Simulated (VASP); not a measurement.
# PbSO in VASP: single point with HSE06

Aim: the single point of PbSO with HSE06.

All numbers are computed with VASP 6.6.1; they aren't measurements. Logs are shortened: lines on timing, memory, paths and dates and some standing lists are left out, and cuts for length are marked.

## Step 1: The cell of the first run

The cell holds a slab with vacuum, 3 atoms: a = 3.580 Å, b = 3.580 Å, c = 29.366 Å, α = 90.00°, β = 90.00°, γ = 120.00°.

## Step 2: Single point, HSE06

POSCAR

```
PbSO
1.0
    3.5804573278      0.0000000000      0.0000000000
   -1.7902286639      3.1007670030      0.0000000000
    0.0000000000      0.0000000000     29.3658943288
Pb O S
1 1 1
Direct
    0.0000000000      0.0000000000      0.3136728402
    0.3333333333      0.6666666667      0.3453084237
    0.6666666667      0.3333333333      0.2604526786
```

INCAR.step1

```
SYSTEM = PbSO
  PREC = Accurate
  ENCUT = 520
  EDIFF = 1E-5
  ISMEAR = -1
  SIGMA = 0.02
  LREAL = .False.
  LASPH = .True.
  NELM = 100
  ALGO = Normal
  ISIF = 2
  LWAVE = .True.
  LCHARG = .False.
  LDIPOL = .True.
  IDIPOL = 3
  DIPOL = 0.5 0.5 0.306
  GGA = PE
  NBANDS = 20
```

INCAR.step2

```
SYSTEM = PbSO
  PREC = Accurate
  ENCUT = 520
  EDIFF = 1E-7
  ISMEAR = -1
  SIGMA = 0.02
  LREAL = .False.
  LASPH = .True.
  NELM = 100
  ALGO = Normal
  ISIF = 2
  LWAVE = .False.
  LCHARG = .False.
  LDIPOL = .True.
  IDIPOL = 3
  DIPOL = 0.5 0.5 0.306
  GGA = PE
  LHFCALC = .True.
  HFSCREEN = 0.2079
  PRECFOCK = Normal
  ISTART = 1
  NBANDS = 20
```

KPOINTS

```
Automatic mesh
0
Gamma
  6 6 1
  0 0 0
```

Potentials or basis: VASP PAW PBE potentials, release 64 (Pb_d, O, S).

Started as:

```console
cat potpaw_PBE.64/Pb_d/POTCAR potpaw_PBE.64/O/POTCAR potpaw_PBE.64/S/POTCAR > POTCAR
cp INCAR.step1 INCAR
mpirun -np 1 vasp_std > vasp.out
cp INCAR.step2 INCAR
mpirun -np 1 vasp_std > vasp.out
```

OUTCAR:

```text
SYSTEM = PbSO
   PREC = Accurate
   ENCUT = 520
   EDIFF = 1E-7
   ISMEAR = -1
   LREAL = .False.
   LASPH = .True.
   NELM = 100
   ISIF = 2
   GGA = PE
   LHFCALC = .True.
   HFSCREEN = 0.2079
   PRECFOCK = Normal
   ISTART = 1

 ion  position               nearest neighbor table
   1  0.000  0.000  0.314-   2 2.27   2 2.27   2 2.27   3 2.59   3 2.59   3 2.59
   2  0.333  0.667  0.345-   1 2.27   1 2.27   1 2.27
   3  0.667  0.333  0.260-   1 2.59   1 2.59   1 2.59

  LATTYP: Found a hexagonal cell.
 ALAT       =     3.5804573278
 C/A-ratio  =     8.2017160492

  Lattice vectors:

 A1 = (   3.5804573278,   0.0000000000,   0.0000000000)
 A2 = (  -1.7902286639,   3.1007670030,   0.0000000000)
 A3 = (   0.0000000000,   0.0000000000,  29.3658943288)

Analysis of symmetry for initial positions (statically):
=====================================================================
 Subroutine PRICEL returns:
 Original cell was already a primitive cell.

 Routine SETGRP: Setting up the symmetry group for a
 hexagonal supercell.

 Subroutine GETGRP returns: Found  6 space group operations
 (whereof  6 operations were pure point group operations)
 out of a pool of 24 trial point group operations.

The static configuration has the point symmetry C_3v.

Analysis of symmetry for dynamics (positions and initial velocities):
=====================================================================
 Subroutine PRICEL returns:
 Original cell was already a primitive cell.

 Routine SETGRP: Setting up the symmetry group for a
 hexagonal supercell.

 Subroutine GETGRP returns: Found  6 space group operations
 (whereof  6 operations were pure point group operations)
 out of a pool of 24 trial point group operations.

The dynamic configuration has the point symmetry C_3v.

 Subroutine INISYM returns: Found  6 space group operations
 (whereof  6 operations are pure point group operations),
 and found     1 'primitive' translations

----------------------------------------------------------------------------------------

                                     Primitive cell

  volume of cell :     326.0250

  direct lattice vectors                    reciprocal lattice vectors
     3.580457328  0.000000000  0.000000000     0.279293930  0.161250426  0.000000000
    -1.790228664  3.100767003  0.000000000     0.000000000  0.322500852  0.000000000
     0.000000000  0.000000000 29.365894329     0.000000000  0.000000000  0.034053109

  length of vectors
     3.580457328  3.580457328 29.365894329     0.322500852  0.322500852  0.034053109

  position of ions in fractional coordinates (direct lattice)
     0.000000000  0.000000000  0.313672840
     0.333333333  0.666666667  0.345308424
     0.666666667  0.333333333  0.260452679

  ion indices of the primitive-cell ions
   primitive index   ion index
                 1           1
                 2           2
                 3           3

----------------------------------------------------------------------------------------

 KPOINTS: Automatic mesh

Automatic generation of k-mesh.
 Grid dimensions read from file:
 generate k-points for:    6    6    1

 Generating k-lattice:

  Cartesian coordinates                     Fractional coordinates (reciprocal lattice)
     0.046548988  0.026875071  0.000000000     0.166666667  0.000000000  0.000000000
     0.000000000  0.053750142  0.000000000     0.000000000  0.166666667  0.000000000
     0.000000000  0.000000000  0.034053109     0.000000000  0.000000000  1.000000000

  Length of vectors
     0.053750142  0.053750142  0.034053109

  Shift w.r.t. Gamma in fractional coordinates (k-lattice)
     0.000000000  0.000000000  0.000000000

 Subroutine IBZKPT returns following result:
 ===========================================

 Found      7 irreducible k-points:

 Following reciprocal coordinates:
            Coordinates               Weight
  0.000000  0.000000  0.000000      1.000000
  0.166667 -0.000000  0.000000      6.000000
  0.333333 -0.000000  0.000000      6.000000
  0.500000  0.000000  0.000000      3.000000
  0.166667  0.166667  0.000000      6.000000
  0.333333  0.166667  0.000000     12.000000
  0.333333  0.333333  0.000000      2.000000
   k-points           NKPTS =      7   k-points in BZ     NKDIM =     36   number of bands    NBANDS=     20
   number of dos      NEDOS =    301   number of ions     NIONS =      3
   total plane-waves  NPLWV = 175616
   dimension x,y,z NGX =    28 NGY =   28 NGZ =  224
   dimension x,y,z NGXF=    56 NGYF=   56 NGZF=  448
   ions per type =               1   1   1
   NGX,Y,Z   is equivalent  to a cutoff of  13.00, 13.00, 12.68 a.u.
   NGXF,Y,Z  is equivalent  to a cutoff of  26.00, 26.00, 25.36 a.u.
 SYSTEM =  PbSO
   PREC   = accura    normal or accurate (medium, high low for compatibility)
   ISTART =      1    job   : 0-new  1-cont  2-samecut
   ICHARG =      0    charge: 1-file 2-atom 10-const
   ISPIN  =      1    spin polarized calculation?
   LNONCOLLINEAR =      F non collinear calculations
   LSORBIT =      F    spin-orbit coupling
   LASPH  =      T    aspherical Exc in radial PAW
   ENCUT  =  520.0 eV  38.22 Ry    6.18 a.u.   6.66  6.66 54.60*2*pi/ulx,y,z
   NELM   =    100;   NELMIN=  2; NELMDL=  0     # of ELM steps
   EDIFF  = 0.1E-06   stopping-criterion for ELM
   LREAL  =      F    real-space projection
   EDIFFG = 0.1E-05   stopping-criterion for IOM
   NSW    =      0    number of steps for IOM
   IBRION =     -1    ionic relax: 0-MD 1-quasi-New 2-CG
   NFREE  =      0    steps in history (QN), initial steepest desc. (CG)
   ISIF   =      2    stress and relaxation
   ISYM   =      3    0-nonsym 1-usesym 2-fastsym
   POTIM  = 0.5000    time-step for ionic-motion
   TEBEG  =    0.0;   TEEND  =   0.0 temperature during run
   PSTRESS=    0.0 pullay stress
   NELECT =      26.0000    total number of electrons
   NUPDOWN=      -1.0000    fix difference up-down
   EMIN   =  10.00;   EMAX   =-10.00  energy-range for DOS
   EFERMI =   0.00;   METHOD = LEGACY
   ISMEAR =    -1;   SIGMA  =   0.02  broadening in eV -4-tet -1-fermi 0-gaus
   EFERMI_NEDOS =   21; number of points for ismear=-14 and -15
   IALGO  =     38    algorithm
   IMIX   =      1    mixing-type and parameters
     AMIX     =   0.40;   BMIX     =  1.00
     AMIX_MAG =   1.60;   BMIX_MAG =  1.00
  volume/ion in A,a.u.               =     108.67       733.38
  Fermi-wavevector in a.u.,A,eV,Ry     =   0.704664  1.331623  6.755999  0.496552
  Thomas-Fermi vector in A             =   1.789967
   LORBIT       =      0    0 simple, 1 ext, 2 COOP (PROOUT), +10 PAW based schemes
   GGA     = PE    functional components
   LHFCALC =     T    Hartree Fock is set to
   PRECFOCK=normal    Normal, Fast or Accurate (Low or Medium for compatibility)
   ENCUT4O =  -1.0   cutoff for four orbital integrals eV
   NKREDX  =     1    reduce k-point grid by
   NKREDY  =     1    reduce k-point grid by
   NKREDZ  =     1    reduce k-point grid by
   AEXX    =    0.2500 exact exchange contribution
   HFSCREEN=    0.2079 screening length (either q_TF or 0.3 A-1)
   HFSCREENC=   0.2079 screening length for correlation (either q_TF or 0.3 A-1)
   ENCUTFOCK=  -1.0 apply spherical cutoff to Coloumb kernel
   IVDW    =     0    specifies the selected vdW correction
   LEPSILON=     F    determine dielectric tensor
   LRPA    =     F    only Hartree local field effects (RPA)
 non-spin polarized calculation
  energy-cutoff  :      520.00
  volume of cell :      326.02
 maximum number of plane-waves:      8869
 NGX is ok and might be reduce to    28
  NGX = 20; NGY = 20; NGZ =168

 number of electron      25.9999996 magnetization

 dipolmoment           0.000000      0.000000      0.008304 electrons x Angstroem

 Free energy of the ion-electron system (eV)
  ---------------------------------------------------
  ext. energy  EPLUGINS =         0.00000000
  ---------------------------------------------------
  free energy    TOTEN  =       -16.78497078 eV

  energy without entropy =      -16.78497078  energy(sigma->0) =      -16.78497078

 E-fermi :  -4.6753     XC(G=0):  -1.7766

 val. band max:       -5.1036389035   @ k =   0.0000   0.0000   0.0000
 cond. band min:      -4.1183930856   @ k =   0.0000   0.0000   0.0000
 fundamental gap:      0.9852458179
 Fermi energy:        -4.6752909221

 k-point     1 :       0.0000    0.0000    0.0000
  band No.  band energies     occupation
      1     -25.0951      2.00000
      2     -23.0985      2.00000
      3     -23.0985      2.00000
      4     -22.8512      2.00000
      5     -22.8512      2.00000
      6     -22.7814      2.00000
[... 12 lines left out ...]
     19       2.3332      0.00000
     20       2.8486      0.00000

 k-point     2 :       0.1667   -0.0000    0.0000
  band No.  band energies     occupation
      1     -25.0903      2.00000
      2     -23.0913      2.00000
      3     -23.0520      2.00000
      4     -22.8889      2.00000
      5     -22.8437      2.00000
      6     -22.6658      2.00000
[... 12 lines left out ...]
     19       2.7371      0.00000
     20       2.9374      0.00000

 k-point     3 :       0.3333   -0.0000    0.0000
  band No.  band energies     occupation
      1     -25.1522      2.00000
      2     -23.0032      2.00000
      3     -23.0011      2.00000
      4     -22.8797      2.00000
      5     -22.7802      2.00000
      6     -22.4089      2.00000
[... 12 lines left out ...]
     19       3.8697      0.00000
     20       4.0059      0.00000

 k-point     4 :       0.5000    0.0000    0.0000
  band No.  band energies     occupation
      1     -25.2069      2.00000
      2     -23.0096      2.00000
      3     -22.9996      2.00000
      4     -22.8130      2.00000
      5     -22.7252      2.00000
      6     -22.2011      2.00000
[... 12 lines left out ...]
     19       4.9220      0.00000
     20       5.3996      0.00000

 k-point     5 :       0.1667    0.1667    0.0000
  band No.  band energies     occupation
      1     -25.1214      2.00000
      2     -23.1252      2.00000
      3     -22.9440      2.00000
      4     -22.9166      2.00000
      5     -22.8003      2.00000
      6     -22.4304      2.00000
[... 12 lines left out ...]
     19       3.4944      0.00000
     20       3.7020      0.00000

 k-point     6 :       0.3333    0.1667    0.0000
  band No.  band energies     occupation
      1     -25.1806      2.00000
      2     -23.1533      2.00000
      3     -22.9555      2.00000
      4     -22.8522      2.00000
      5     -22.7735      2.00000
      6     -22.0234      2.00000
[... 12 lines left out ...]
     19       4.6099      0.00000
     20       4.9232      0.00000

 k-point     7 :       0.3333    0.3333    0.0000
  band No.  band energies     occupation
      1     -25.1817      2.00000
      2     -23.2591      2.00000
      3     -22.8948      2.00000
      4     -22.8405      2.00000
      5     -22.8383      2.00000
      6     -21.7480      2.00000
[... 12 lines left out ...]
     19       5.8323      0.00000
     20       5.8335      0.00000

------------------------ aborting loop because EDIFF is reached ----------------------------------------

 vacuum level on the upper side and lower side of the slab       (xc-potential included)         0.019        -0.069

  FORCE on cell =-STRESS in cart. coord.  units (eV):
  Direction    XX          YY          ZZ          XY          YZ          ZX
  --------------------------------------------------------------------------------------
  -------------------------------------------------------------------------------------
  Total        0.0008583      0.0008583     -0.0464788      0.0000000      0.0000000      0.0000000
  in kB        0.0042180      0.0042180     -0.2284098      0.0000000      0.0000000      0.0000000
  external PRESSURE =      -0.0733246 kB  Pullay stress =       0.0000000 kB

 VOLUME and BASIS-vectors are now :
 -----------------------------------------------------------------------------
  energy-cutoff  :      520.00
  volume of cell :      326.02
      direct lattice vectors                 reciprocal lattice vectors
     3.580457328  0.000000000  0.000000000     0.279293930  0.161250426  0.000000000
    -1.790228664  3.100767003  0.000000000     0.000000000  0.322500852  0.000000000
     0.000000000  0.000000000 29.365894329     0.000000000  0.000000000  0.034053109

 POSITION                                       TOTAL-FORCE (eV/Angst)
 -----------------------------------------------------------------------------------
      0.00000      0.00000      9.21128         0.000000      0.000000     -0.057548
     -0.00000      2.06718     10.14029        -0.000000      0.000000      0.034369
      1.79023      1.03359      7.64843        -0.000000     -0.000000      0.023179
 -----------------------------------------------------------------------------------
    total drift:                                0.000004     -0.000003     -0.000015

  FREE ENERGIE OF THE ION-ELECTRON SYSTEM (eV)
  ---------------------------------------------------
  free  energy   TOTEN  =       -16.7849707843 eV

  energy  without entropy=      -16.7849707843  energy(sigma->0) =      -16.78497078

 vacuum level on the upper side and lower side of the slab         1.958         1.872
```

It took 39 min on 1 thread of AMD EPYC 7R43 (Zen 3), shared host; peak memory 0.56 GiB.

Results:

```yaml
Free_energy: -16.7850 eV
Largest_force: 0.058 eV/Å
Band_gap_on_the_k_mesh: 0.99 eV
```

Forces on the atoms (eV/Å):
```
Pb   0.000  0.000 -0.058
O    0.000  0.000  0.034
S    0.000  0.000  0.023
```

Caveat: the PAW data sets were made with another functional, which shifts forces and pressure a little; spin-orbit coupling is left out, which moves the levels of the heavy elements.
